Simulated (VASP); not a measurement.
Set up this calculation in VASP 6.6.1, as the native input.

```
Task                   : electric field gradients
Functional             : LDA
Potentials or basis    : VASP PAW LDA potentials, release 64 (Sn_d)
Cutoff                 : 520 eV
k mesh                 : 15 × 15 × 15
Occupations            : fermi-dirac, width 0.05 eV
Spin                   : no spin polarisation
Dipole correction      : no
Further INCAR settings : ALGO = Normal; EDIFF = 1e-08; NBANDS = 21
```

The structure of Sn lies in POSCAR:

```
Sn
1.0
   -2.9255372805      2.9255372805      1.5959345903
    2.9255372805     -2.9255372805      1.5959345903
    2.9255372805      2.9255372805     -1.5959345903
Sn
2
Direct
    0.0000000000      0.0000000000      0.0000000000
    0.7500000000      0.2500000000      0.5000000000
```

The input as run:

INCAR

```
SYSTEM = Sn
PREC = Accurate
ENCUT = 520
EDIFF = 1E-8
ISMEAR = -1
SIGMA = 0.05
LREAL = .False.
LASPH = .True.
NELM = 80
ALGO = Normal
ISIF = 2
LWAVE = .False.
LCHARG = .False.
GGA = CA
LEFG = .True.
NBANDS = 21
```

KPOINTS

```
regular mesh
0
Gamma
  15 15 15
  0 0 0
```

Potentials or basis: VASP PAW LDA potentials, release 64 (Sn_d).

Command:

```sh
$ cat potpaw_LDA.64/Sn_d/POTCAR > POTCAR
$ mpirun -np 1 vasp_std > vasp.out
```

It gave:

```yaml
Pressure: -2.3 GPa
Band_gap_on_the_k_mesh: zero (bands 14 and 15 overlap by 4.22 eV)
Largest_electric_field_gradient_by_atom: Sn +44.6 V/Å²
```

Caveat: without QUAD_EFG the Cq values of the log hold for a quadrupole moment of 1 mb, not for the nuclei; spin-orbit coupling is left out, which moves the levels of the heavy elements.

It took 3.7 min on 1 thread of Intel(R) Xeon(R) Platinum 8259CL CPU @ 2.50GHz (Skylake/Cascade Lake), with other jobs on the host, peak memory 0.36 GiB.
